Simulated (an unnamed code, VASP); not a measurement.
## One calculation of GaP, two programs

Contents of INCAR:

```
SYSTEM = GaP
PREC = Accurate ; ENCUT = 520
EDIFF = 1E-6 ; ISMEAR = 0
SIGMA = 0.05 ; LREAL = .False.
LASPH = .True. ; NELM = 80
ALGO = Normal ; ISIF = 2
LWAVE = .False. ; LCHARG = .False.
GGA = PE ; NBANDS = 26
```

The input KPOINTS:

```
Automatic mesh
0
Gamma
  9 9 9
  0 0 0
```

POSCAR

```
GaP
1.0
    1.9951645299      1.1519087784      6.0994839900
   -1.9951645299      1.1519087784      6.0994839900
    0.0000000000     -2.3038175569      6.0994839900
Ga P
2 2
Direct
    0.4355841032      0.4355841032      0.4355841032
    0.5644158968      0.5644158968      0.5644158968
    0.0575077006      0.0575077006      0.0575077006
    0.9424922994      0.9424922994      0.9424922994
```

Input for the unnamed code:

```yaml
crystal:
  lattice:
    - [1.9951645299, 1.1519087784, 6.09948399]
    - [-1.9951645299, 1.1519087784, 6.09948399]
    - [0.0, -2.3038175569, 6.09948399]
  atoms:
    - { symbol: Ga, position: [0.4355841032, 0.4355841032, 0.4355841032] }
    - { symbol: Ga, position: [0.5644158968, 0.5644158968, 0.5644158968] }
    - { symbol: P, position: [0.0575077006, 0.0575077006, 0.0575077006] }
    - { symbol: P, position: [0.9424922994, 0.9424922994, 0.9424922994] }
basis:
  ecutwfc: 420
kpoints:
  mp_grid: { grid: [9, 9, 9] }
hamiltonian:
  xc: pbe
  pseudopotentials: { kind: paw, paw: { folder: soft_1 } }
scf:
  occupations: { method: gaussian, width: 0.05 }
output:
  forces: true
  stress: true
  eigenvalues: true
```

Alike in both runs: task single point; functional PBE; k mesh 9 × 9 × 9; occupations gaussian, width 0.05 eV; no spin polarisation.

```csv
,VASP,unnamed code
version,VASP 6.6.1,unnamed code
potentials or method,"VASP PAW PBE potentials, release 64 (Ga_d, P)","scalar-relativistic, plane waves, PAW"
plane-wave cutoff (eV),520,420
valence electrons in the cell,36,36
```

The unnamed code gave:

| Item | Value |
| --- | --- |
| gap on the k mesh at the Fermi level (eV) | 0.51 |
| least direct gap on the mesh (eV) | 0.56 |
| pressure (GPa) | 1.6 |
| traceless stress, the component that is largest in VASP (GPa) | 11.00 |
| rms of the force components (eV/Å) | 0.605 |

Estimate VASP's values.

gap on the k mesh at the Fermi level (eV): 0.50; least direct gap on the mesh (eV): 0.55; pressure (GPa): 1.5; traceless stress, the component that is largest in VASP (GPa): 10.87; rms of the force components (eV/Å): 0.583.

Atom by atom the forces differ by 0.024 eV/Å (rms over components).

How long it took:

- unnamed code: 12 s of wall time on 1 thread of an Intel Xeon Platinum 8259CL (Skylake/Cascade Lake), started by `dft run input.yaml --threads 1 --pin off --max-ram 2048MiB --backend cpu --events-out ev --progress --plain --runs-dir out`.

Each run was timed once on a host shared with other jobs, which can slow it. A time includes anything else that the run computed. The unnamed code was a development build. These times show the scale of the cost.
